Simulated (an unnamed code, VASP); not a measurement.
# One calculation of NaI, two programs

INCAR

```
  PREC = Accurate
  ENCUT = 500
  EDIFF = 1E-6
  ISMEAR = 0
  SIGMA = 0.05
  LREAL = F
  LASPH = T
  NELM = 120
  ALGO = Normal
  ISIF = 2
  LWAVE = F
  LCHARG = F
  GGA = PE
  NBANDS = 14
  GGA_COMPAT = F
```

Contents of KPOINTS:

```
Automatic mesh
0
Gamma
  6 6 6
```

Contents of POSCAR:

```
NaI
1.0
    0.0000000000      3.2364000000      3.2364000000
    3.7218600000      0.0000000000      3.2364000000
    3.7218600000      3.2364000000      0.0000000000
Na I
1 1
Direct
    0.0000000000      0.0000000000      0.0000000000
    0.5000000000      0.5000000000      0.5000000000
```

Input for the unnamed code:

```yaml
crystal:
  lattice:
    - [0.0, 3.2364, 3.2364]
    - [3.72186, 0.0, 3.2364]
    - [3.72186, 3.2364, 0.0]
  atoms:
    - { symbol: Na, position: [0.0, 0.0, 0.0] }
    - { symbol: I, position: [0.5, 0.5, 0.5] }
basis:
  ecutwfc: 420
kpoints:
  mp_grid: { grid: [6, 6, 6] }
hamiltonian:
  xc: pbe
scf:
  occupations: { method: gaussian, width: 0.05 }
output:
  forces: true
  stress: true
  eigenvalues: true
```

Change from the starting cell: strain +0.1500 x Voigt [1, 0, 0, 0, 0, 0], atoms carried along.

Alike in both runs: task single point; functional PBE; k mesh 6 × 6 × 6; occupations gaussian, width 0.05 eV; no spin polarisation.

|  | VASP | unnamed code |
| --- | --- | --- |
| version | VASP 6.6.1 | unnamed code |
| potentials or method | VASP PAW PBE potentials, release 64 (Na_pv, I) | scalar-relativistic, plane waves, PAW |
| plane-wave cutoff (eV) | 500 | 420 |
| valence electrons in the cell | 14 | 26 |

|  | VASP | unnamed code | unnamed code less VASP |
| --- | --- | --- | --- |
| gap on the k mesh at the Fermi level (eV) | 3.33 | 3.33 | +0.002 |
| least direct gap on the mesh (eV) | 3.33 | 3.33 | +0.002 |
| pressure (GPa) | -0.8 | -0.8 | 0.00 |
| traceless stress, the component that is largest in VASP (GPa) | -0.69 | -0.69 | +0.005 |

VASP's potentials hold 14 valence electrons a cell and the unnamed code's 26, so a difference there can come from the potentials and not from the codes.

Spin-orbit coupling is off throughout.

Cost of the runs:

- unnamed code: 2.7 s of wall time on 1 thread of an Arm Neoverse V2, started by `dft run input.yaml --threads 1 --pin off --max-ram 2560MiB --backend cpu --events-out ev --progress --plain --runs-dir out`.

Each time is that of a single run on a shared host, so it is rough. A run may also have computed things that aren't shown. The unnamed code was a development build. These times show the scale of the cost.
